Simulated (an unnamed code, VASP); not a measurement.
# TePt in VASP and in the unnamed code

The input INCAR:

```
SYSTEM = TePt
ALGO = Normal
EDIFF = 1E-8
ENCUT = 400
GGA = PE
GGA_COMPAT = .FALSE.
ISIF = 2
ISMEAR = -1
LASPH = .TRUE.
LCHARG = .FALSE.
LEFG = .TRUE.
LREAL = .FALSE.
LWAVE = .FALSE.
NBANDS = 15
NELM = 120
PREC = Accurate
SIGMA = 0.05
```

KPOINTS

```
k-points
0
G
  8 8 8
  0 0 0
```

File POSCAR:

```
TePt
1.0
    0.0000000000      2.8730281600      2.8730281600
    2.8730281600      0.0000000000      2.8730281600
    2.8730281600      2.8730281600      0.0000000000
Te Pt
1 1
Direct
    0.7500000000      0.7500000000      0.7500000000
    0.0000000000      0.0000000000      0.0000000000
```

The input input.yaml:

```yaml
crystal:
  lattice:
    - [0.0, 2.87302816, 2.87302816]
    - [2.87302816, 0.0, 2.87302816]
    - [2.87302816, 2.87302816, 0.0]
  atoms:
    - { symbol: Te, position: [0.75, 0.75, 0.75] }
    - { symbol: Pt, position: [0.0, 0.0, 0.0] }
kpoints:
  mp_grid: { grid: [8, 8, 8] }
scf:
  occupations: { method: fermi_dirac, width: 0.05 }
hamiltonian:
  xc: pbe
  pseudopotentials: { kind: all_electron, datasets: crystal }
output:
  forces: true
  stress: true
  eigenvalues: true
  efg: {}
```

Alike in both runs: task electric field gradients; functional PBE; k mesh 8 × 8 × 8; occupations fermi-dirac, width 0.05 eV; no spin polarisation.

```csv
,VASP,unnamed code
version,VASP 6.6.1,unnamed code
potentials or method,"VASP PAW PBE potentials, release 64 (Te, Pt), cutoff 400 eV",all-electron PAW datasets made for the crystal
```

VASP gave:

```
gap on the k mesh at the Fermi level (eV) : none
pressure (GPa)                            : 17.8
```

**Question.** What did the unnamed code give for the same quantities?

**Answer.** gap on the k mesh at the Fermi level (eV): none; pressure (GPa): 18.3.

A gap of «none» marks a metal or a gap that the smearing closes. The unnamed code ran all-electron here, and VASP with PAW potentials.

Spin-orbit coupling is off throughout.

Cost of the runs:

- unnamed code: 11 s of wall time on 1 thread of an Arm Neoverse V1, started by `dft run input.yaml --threads 1 --pin off --max-ram 3072MiB --backend cpu --events-out ev --progress --plain --runs-dir out`.

Each time is that of a single run on a shared host, so it is rough. A time includes anything else that the run computed. The unnamed code was a development build.
